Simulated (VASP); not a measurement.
A run of VASP 6.6.1 is set up as follows.

INCAR

```
SYSTEM = I
PREC = Accurate
ENCUT = 600
EDIFF = 1E-7
ISMEAR = -1
SIGMA = 0.05
LREAL = .False.
LASPH = .True.
NELM = 100
ALGO = Normal
ISIF = 3
LWAVE = .False.
LCHARG = .False.
GGA = PS
IVDW = 13
IBRION = 2
NSW = 80
EDIFFG = -0.01
```

The input KPOINTS:

```
regular mesh
0
Gamma
  9 9 9
  0 0 0
```

Contents of POSCAR:

```
I
1.0
    0.0000000000      2.3656004428      3.9098401324
    2.1922454667      0.0000000000      3.9098401324
    2.1922454667      2.3656004428      0.0000000000
I
1
Direct
    0.0000000000      0.0000000000      0.0000000000
```

Potentials or basis: VASP PAW PBE potentials, release 64 (I).

Run with:

```bash
$ cat potpaw_PBE.64/I/POTCAR > POTCAR
$ mpirun -np 1 vasp_std > vasp.out
```

Problem. Predict the relaxed cell.

Solution. a = 4.164 Å, b = 4.140 Å, c = 3.151 Å, α = 68.10°, β = 67.30°, γ = 44.60°.

Problem. What does it give for the band gap on the k mesh?

Solution. Zero (an odd number of electrons rules out a gap without spin polarisation).

Problem. Predict the relaxed volume.

Solution. 34.78 Å³/atom.

Final structure:
```yaml
crystal:
  lattice:
    - [0.00000, 2.25041, 3.50373]
    - [2.20567, 0.00000, 3.50373]
    - [2.20567, 2.25041, 0.00000]
  atoms:
    - { symbol: I, position: [0.00000, 0.00000, 0.00000] }
```

Caveat: the PAW data sets were made with another functional, which shifts forces and pressure a little; spin-orbit coupling is left out, which moves the levels of the heavy elements; an odd number of electrons without spin polarisation forces a metal; a magnetic or distorted state may lie lower.

Time and hardware: the PBEsol+D4 cell relaxation behind this took 3.8 min of wall time on one MPI rank of Intel Xeon 6975P-C (Granite Rapids). The host was shared with other jobs.
